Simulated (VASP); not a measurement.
A run of VASP 6.6.1:

Contents of INCAR:

```
PREC = Accurate
ENCUT = 1000
EDIFF = 1E-6
ISMEAR = -1
SIGMA = 0.05
LREAL = Auto
LASPH = True
NELM = 120
ALGO = Normal
ISIF = 2
LWAVE = False
LCHARG = True
GGA = PE
IVDW = 12
LELF = True
LVHAR = True
NBANDS = 101
GGA_COMPAT = False
```

Contents of KPOINTS:

```
regular mesh
0
Gamma
  1 1 1
```

POSCAR

```
H12C11O16
1.0
    9.1481650000      0.0000000000      0.0000000000
    0.0000000000      9.1481650000      0.0000000000
    0.0000000000      0.0000000000      9.1481650000
C O H
11 16 12
Direct
    0.6646141603      0.4570643402      0.6205506787
    0.8426935894      0.9855419092      0.1207673889
    0.4924484856      0.1123613315      0.9749058964
    0.6376797970      0.7549164231      0.3432054407
    0.0648545364      0.5471042553      0.3879794472
    0.1915028861      0.0171072559      0.2134089186
    0.4255826168      0.0978010344      0.4024304328
    0.9421998838      0.3872907845      1.0667713142
    0.2871395520      0.9939370355      0.7622730897
    0.5473884653      0.5356702683      0.1014739021
    0.0139153590      0.6600995937      0.9872690315
    0.7848240603      0.4424931120      0.6695878354
    0.5531163900      0.4757019577      0.5584835866
    0.8423328613      1.0065406560      0.2439833562
    0.8300681066      0.9500265900     -0.0030607231
    0.5327407190      0.0596075825      1.0824356579
    0.4505493725      0.2013846493      0.8879813602
    0.7559111581      0.7143181173      0.3343839994
    0.5179945924      0.8057790825      0.3440252772
    0.0311100641      0.4256044791      0.3556778873
    0.0808577458      0.6573121495      0.4451493824
    0.1391098652      0.0899743282      0.1129188203
    0.3246771347      0.0759933823      0.4846436416
    0.8279256004      0.4337263265      1.0252985162
    0.3599847620      0.8761975762      0.7742427033
    0.4878901944      0.4150996402      0.1307584636
    0.0774362946      0.7186031297      1.0968975745
    0.1371094640      0.0365865723      0.3218241035
    0.2705132669     -0.0815354773      0.2127967740
    0.5352658156      0.0635646602      0.4070543109
    0.4173295956      0.1886170615      0.3123577242
    1.0495984714      0.4192534787      1.0231341477
    0.9385816718      0.3468127215      1.1747383218
    0.1772595925      0.9928111266      0.8169507218
    0.3321649752      1.0943287534      0.7121209554
    0.5420540622      0.5728252606     -0.0116307478
    0.5659823582      0.6398441655      0.1584142831
   -0.1004900983      0.6647453342      0.9939479666
    0.0665816587      0.6461514413      0.8775530393
```

Potentials or basis: VASP PAW PBE potentials, release 64 (C_h, O_h, H_h).

Command:

```sh
$ cat potpaw_PBE.64/C_h/POTCAR potpaw_PBE.64/O_h/POTCAR potpaw_PBE.64/H_h/POTCAR > POTCAR
$ mpirun -np 1 vasp_gam > vasp.out
```

Hardware: 1 thread of AMD EPYC 9R45 96-Core Processor (Zen 5) (shared host).

Question: Estimate the wall time of this run.

Answer: It took 4.2 min on 1 thread of AMD EPYC 9R45 96-Core Processor (Zen 5), on a shared host, peak memory 1.4 GiB. Counts: scf iterations 17, k points 1.
